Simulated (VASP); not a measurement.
Write the native input for VASP 6.6.1 that does the following.

* Task: single point
* Functional: r2SCAN
* Potentials or basis: VASP PAW PBE potentials, release 64 (Cu, Sb)
* Cutoff: 660 eV
* k mesh: 10 × 10 × 10
* Occupations: gaussian, width 0.05 eV
* Spin: no spin polarisation
* Dipole correction: no
* Further INCAR settings: ALGO = Normal; EDIFF = 1e-06; NBANDS = 15

CuSb:

```
Cu Sb
1.0
     0.00000    2.90014    2.90014
     2.90014    0.00000    2.90014
     2.90014    2.90014    0.00000
Cu Sb
1 1
Cartesian
  0.0000 0.0000 0.0000
  1.6501 1.4501 1.4501
```

This cell differs from its parent crystal: atom 2 (Sb) moved 0.2 Å along x.

These files were run (other wordings do the same):

POSCAR

```
CuSb
1.0
    0.0000000000      2.9001448414      2.9001448414
    2.9001448414      0.0000000000      2.9001448414
    2.9001448414      2.9001448414      0.0000000000
Cu Sb
1 1
Direct
    0.0000000000      0.0000000000      0.0000000000
    0.2155189635      0.2844810365      0.2844810365
```

INCAR.step1

```
PREC = Accurate
ENCUT = 660
ISMEAR = 0
SIGMA = 0.05
LREAL = F
LASPH = T
NELM = 120
NBANDS = 15
GGA = PE
ALGO = Normal
EDIFF = 1E-5
LWAVE = T
LCHARG = F
GGA_COMPAT = F
```

INCAR.step2

```
PREC = Accurate
ENCUT = 660
EDIFF = 1E-6
ISMEAR = 0
SIGMA = 0.05
LREAL = F
LASPH = T
NELM = 120
ALGO = Normal
ISIF = 2
LWAVE = F
LCHARG = T
METAGGA = R2SCAN
LMIXTAU = T
LELF = T
LVHAR = T
NBANDS = 15
ISTART = 1
GGA_COMPAT = F
```

KPOINTS

```
regular mesh
0
Gamma
  10 10 10
```

Potentials or basis: VASP PAW PBE potentials, release 64 (Cu, Sb).

Command:

```console
$ cat potpaw_PBE.64/Cu/POTCAR potpaw_PBE.64/Sb/POTCAR > POTCAR
$ cp INCAR.step1 INCAR
$ mpirun -np 1 vasp_std > vasp.out
$ cp INCAR.step2 INCAR
$ mpirun -np 1 vasp_std > vasp.out
```

Results of the run:

```yaml
Pressure: 1.2 GPa
Largest_force: 1.206 eV/Å
Band_gap_on_the_k_mesh: zero (bands 8 and 9 overlap by 4.10 eV)
```

Caveat: the cell differs from its parent crystal (atom 2 (Sb) moved 0.2 Å along x); the PAW data sets were made with another functional, which shifts forces and pressure a little; spin-orbit coupling is left out, which moves the levels of the heavy elements.

Wall time 4.9 min on 1 thread of Intel(R) Xeon(R) 6975P-C (Granite Rapids) (shared host), peak memory 0.35 GiB.
